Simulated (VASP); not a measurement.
Runs of VASP 6.6.1 on KBr. Symmetry: F-43m, No. 216, cubic system. The conventional cell has a = 7.377 Å, b = 7.377 Å, c = 7.377 Å, α = 90.00°, β = 90.00°, γ = 90.00°. K (site symmetry -43m) has 4 Br at 3.19 Å within 4.2 Å. Within 4.2 Å of Br (site symmetry -43m) lie 4 K at 3.19 Å. 

```csv
level,k mesh,grid for exact exchange (PRECFOCK),share of exact exchange,screening parameter,gap on the mesh (eV),pressure (GPa)
PBE,4 × 4 × 4,-,-,-,4.28,0.3
r2SCAN,4 × 4 × 4,-,-,-,4.84,(b)
PBE0,4 × 4 × 4,Normal,0.25,-,6.13,0.1
PBE,6 × 6 × 6,-,-,-,4.28,0.3
HSE06,4 × 4 × 4,Normal,0.25,0.2079 1/Å,(a),0.2
```

Alike in all rows: task single point; potentials or basis VASP PAW PBE potentials, release 64 (K_sv, Br); no spin polarisation; cell as given; cutoff (eV) 520; smearing gaussian 0.01 eV.

Task: Fill in the values left out.

Result: (a) 5.39; (b) 0.0.

Caveats: the structure was generated, so it needn't be the stable form of KBr; the PAW data sets were made with another functional, which shifts forces and pressure a little (at least some runs).

A k mesh can miss the band edges, and the runs leave out spin-orbit coupling on Br.

Wall times with 2 atoms in the input: PBE single point (2 runs), 16 to 22 s each; r2SCAN single point, 50 s; PBE0 single point, 11 min; HSE06 single point, 11 min. They ran on one MPI rank of Intel Xeon Platinum 8259CL (Skylake/Cascade Lake). The times give a sense of scale, and aren't a controlled comparison. The hosts were shared, so the times are rough.
